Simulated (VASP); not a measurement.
# BN in VASP: notebook, part 2 of 2

VASP 6.6.1. Earlier steps stand in the parts before.

## 3. Single point, PBE+D3(BJ)

This run uses another cell than the first one, of 47.67 Å³/atom, 0.625 times its volume.

INCAR

```
PREC     = Accurate       # precision mode
ENCUT    = 520            # plane-wave cutoff, eV
EDIFF    = 1E-6           # SCF threshold, eV
ISMEAR   = 0              # smearing method
SIGMA    = 0.05           # smearing width, eV
LREAL    = F              # projectors in reciprocal space
LASPH    = T              # aspherical terms in the spheres
NELM     = 120            # most SCF steps
ALGO     = Normal         # electronic algorithm
ISIF     = 2              # what is computed and relaxed
LWAVE    = F              # write WAVECAR
LCHARG   = F              # write CHGCAR
LDIPOL   = T            
IDIPOL   = 3            
DIPOL    = 0.5 0.5 0.257
GGA      = PE             # functional
IVDW     = 12             # dispersion correction
NBANDS   = 11             # bands
GGA_COMPAT= F            
NELMDL   = -8
```

KPOINTS

```
Automatic mesh
0
Gamma
  12 12 1
```

POSCAR

```
BN
1.0
    2.5081782805      0.0000000000      0.0000000000
   -1.2540891402      2.1721461081      0.0000000000
    0.0000000000      0.0000000000     17.5000000000
B N
1 1
Direct
    0.3333333333      0.6666666667      0.2571428571
    0.6666666667      0.3333333333      0.2571428571
```

Potentials or basis: VASP PAW PBE potentials, release 64 (B, N).

On the command line:

```
> cat potpaw_PBE.64/B/POTCAR potpaw_PBE.64/N/POTCAR > POTCAR
> mpirun -np 1 vasp_std > vasp.out
```

Wall time 21 s (1 thread of Intel Xeon 6975P-C (Granite Rapids), shared host); peak memory 0.22 GiB.

Results (log left out):

| Quantity | Value |
| --- | --- |
| Free energy | -17.7546 eV |
| Band gap on the k mesh | 4.67 eV, direct |
| Dispersion energy per atom | -0.077 eV |

Levels at points of the mesh, in eV from the valence-band top:
```
           k point  band 1  band 2  band 3  band 4  band 5  band 6  band 7  band 8  band 9
(0.00, 0.00, 0.00)  -17.64   -5.22   -1.35   -1.35    4.69    5.63    6.06    7.32    7.79
(0.50, 0.00, 0.00)  -14.57   -8.87   -4.13   -0.90    4.79    9.70   12.46   12.90   13.14
```

## 4. Single point, PBE+D3(BJ)

INCAR

```
SYSTEM = BN
PREC = Accurate
ENCUT = 520
EDIFF = 1E-6
ISMEAR = 0
SIGMA = 0.02
LREAL = .FALSE.
LASPH = .TRUE.
NELM = 120
ALGO = Normal
ISIF = 2
LWAVE = .FALSE.
LCHARG = .TRUE.
LDIPOL = .TRUE.
IDIPOL = 3
DIPOL = 0.5 0.5 0.500
GGA = PE
IVDW = 12
LELF = .TRUE.
LVHAR = .TRUE.
LVACPOTAV = .TRUE.
NBANDS = 11
GGA_COMPAT = .FALSE.
NELMDL = -8
```

KPOINTS

```
regular mesh
0
G
  12 12 1
  0 0 0
```

POSCAR

```
BN
1.0
    2.5081782805      0.0000000000      0.0000000000
   -1.2540891402      2.1721461081      0.0000000000
    0.0000000000      0.0000000000     28.0000000000
B N
1 1
Direct
    0.3333333333      0.6666666667      0.5000000000
    0.6666666667      0.3333333333      0.5000000000
```

On the command line:

```
> cat potpaw_PBE.64/B/POTCAR potpaw_PBE.64/N/POTCAR > POTCAR
> mpirun -np 1 vasp_std > vasp.out
```

Wall time 39 s (1 thread of Intel Xeon 6975P-C (Granite Rapids), shared host); peak memory 0.27 GiB.

It converged, with:

- Free energy: -17.7544 eV
- Band gap on the k mesh: 4.67 eV, direct
- Dispersion energy per atom: -0.077 eV

Levels at points of the mesh, in eV from the valence-band top:
```csv
k point,band 2,band 3,band 4,band 5,band 6,band 7
"(0.00, 0.00, 0.00)",-5.22,-1.35,-1.35,4.69,5.57,5.83
"(0.50, 0.00, 0.00)",-8.87,-4.13,-0.90,4.79,9.70,12.46
```

## 5. Single point, PBE+D3(BJ)

INCAR

```
  PREC = Accurate
  ENCUT = 520
  EDIFF = 1E-6
  ISMEAR = 0
  SIGMA = 0.02
  LREAL = F
  LASPH = T
  NELM = 120
  ALGO = Normal
  ISIF = 2
  LWAVE = F
  LCHARG = F
  LDIPOL = T
  IDIPOL = 3
  DIPOL = 0.5 0.5 0.500
  GGA = PE
  IVDW = 12
  NBANDS = 11
  GGA_COMPAT = F
  NELMDL = -8
```

KPOINTS

```
Automatic mesh
0
Gamma
  12 12 1
```

POSCAR

```
BN
1.0
    2.5081782805      0.0000000000      0.0000000000
   -1.2540891402      2.1721461081      0.0000000000
    0.0000000000      0.0000000000     28.0000000000
B N
1 1
Direct
    0.3333333333      0.6666666667      0.5000000145
    0.6666666667      0.3333333333      0.4999999855
```

Potentials or basis: VASP PAW PBE potentials, release 64 (B, N).

On the command line:

```
> cat potpaw_PBE.64/B/POTCAR potpaw_PBE.64/N/POTCAR > POTCAR
> mpirun -np 1 vasp_std > vasp.out
```

OUTCAR:

```text
PREC = Accurate
   ENCUT = 520
   EDIFF = 1E-6
   ISMEAR = 0
   LREAL = F
   LASPH = T
   NELM = 120
   ISIF = 2
   GGA = PE
   IVDW = 12
   NELMDL = -8
 IVDW          = 12

 ion  position               nearest neighbor table
   1  0.333  0.667  0.500-   2 1.45   2 1.45   2 1.45
   2  0.667  0.333  0.500-   1 1.45   1 1.45   1 1.45

  LATTYP: Found a hexagonal cell.
 ALAT       =     2.5081782805
 C/A-ratio  =    11.1634807692

  Lattice vectors:

 A1 = (   2.5081782805,   0.0000000000,   0.0000000000)
 A2 = (  -1.2540891402,   2.1721461081,   0.0000000000)
 A3 = (   0.0000000000,   0.0000000000,  28.0000000000)

Analysis of symmetry for initial positions (statically):
=====================================================================
 Subroutine PRICEL returns:
 Original cell was already a primitive cell.

 Routine SETGRP: Setting up the symmetry group for a
 hexagonal supercell.

 Subroutine GETGRP returns: Found 12 space group operations
 (whereof 12 operations were pure point group operations)
 out of a pool of 24 trial point group operations.

[... 176 lines left out ...]
      7       0.9815      0.00000
      8       1.3595      0.00000
      9       1.5900      0.00000
     10       2.3498      0.00000
     11       2.6573      0.00000
[... 239 lines left out ...]
 k-point    19 :       0.3333    0.3333    0.0000
  band No.  band energies     occupation
      1     -18.8451      2.00000
      2     -12.7365      2.00000
      3     -12.0129      2.00000
      4      -4.8521      2.00000
      5      -0.1776      0.00000
      6       7.5058      0.00000
      7       8.4653      0.00000
      8       9.7501      0.00000
      9      10.2815      0.00000
     10      11.0654      0.00000
     11      11.3939      0.00000

------------------------ aborting loop because EDIFF is reached ----------------------------------------

 vacuum level on the upper side and lower side of the slab       (xc-potential included)        -0.009        -0.009

 Edisp (eV)   -0.15421

 E8    (eV) :    -0.0495

  FORCE on cell =-STRESS in cart. coord.  units (eV):
  Direction    XX          YY          ZZ          XY          YZ          ZX
  --------------------------------------------------------------------------------------
  -------------------------------------------------------------------------------------
  Total       0.04924     0.04924    -0.01847     0.00000     0.00000    -0.00000
  in kB       0.51719     0.51719    -0.19396     0.00000     0.00000    -0.00000
  external pressure =        0.28 kB  Pullay stress =        0.00 kB

 VOLUME and BASIS-vectors are now :
 -----------------------------------------------------------------------------
  energy-cutoff  :      520.00
  volume of cell :      152.55
      direct lattice vectors                 reciprocal lattice vectors
     2.508178281  0.000000000  0.000000000     0.398695742  0.230187094  0.000000000
    -1.254089140  2.172146108  0.000000000     0.000000000  0.460374188  0.000000000
     0.000000000  0.000000000 28.000000000     0.000000000  0.000000000  0.035714286

 POSITION                                       TOTAL-FORCE (eV/Angst)
 -----------------------------------------------------------------------------------
     -0.00000      1.44810     14.00000        -0.000000      0.000000      0.000000
      1.25409      0.72405     14.00000         0.000000      0.000000      0.000000
 -----------------------------------------------------------------------------------
    total drift:                               -0.000000      0.000000      0.000321

  FREE ENERGIE OF THE ION-ELECTRON SYSTEM (eV)
  ---------------------------------------------------
  free  energy   TOTEN  =       -17.7544195294 eV

  energy  without entropy=      -17.7544195294  energy(sigma->0) =      -17.75441953

 vacuum level on the upper side and lower side of the slab         0.948         0.948
```

OSZICAR:

```text
N       E                     dE             d eps       ncg     rms          rms(c)
DAV:   1     0.630729374476E+02    0.63073E+02   -0.31033E+03   442   0.499E+02
DAV:   2    -0.113893410979E+02   -0.74462E+02   -0.60405E+02   562   0.106E+02
DAV:   3    -0.193961801900E+02   -0.80068E+01   -0.79929E+01   616   0.503E+01
[... 16 lines left out ...]
DAV:  20    -0.176001839160E+02   -0.32320E-04   -0.22729E-06   486   0.590E-03    0.859E-04
DAV:  21    -0.176001998704E+02   -0.15954E-04   -0.17566E-07   501   0.177E-03    0.600E-04
DAV:  22    -0.176002017567E+02   -0.18863E-05   -0.63258E-09   592   0.406E-04    0.364E-04
DAV:  23    -0.176002051367E+02   -0.33800E-05   -0.38923E-08   452   0.699E-04    0.168E-04
DAV:  24    -0.176002055066E+02   -0.36994E-06   -0.18934E-09   524   0.206E-04
   1 F= -.17754420E+02 E0= -.17754420E+02  d E =-.122188E-41
```

It took 32 s on 1 thread of Intel Xeon 6975P-C (Granite Rapids), shared host; peak memory 0.27 GiB.

Results:

```
Free energy                : -17.7544 eV
Band gap on the k mesh     : 4.67 eV, direct
Dispersion energy per atom : -0.077 eV
```

Levels at points of the mesh, in eV from the valence-band top:
| k point | band 2 | band 3 | band 4 | band 5 | band 6 | band 7 |
| --- | --- | --- | --- | --- | --- | --- |
| (0.00, 0.00, 0.00) | -5.22 | -1.35 | -1.35 | 4.69 | 5.57 | 5.83 |
| (0.50, 0.00, 0.00) | -8.87 | -4.13 | -0.90 | 4.79 | 9.70 | 12.46 |
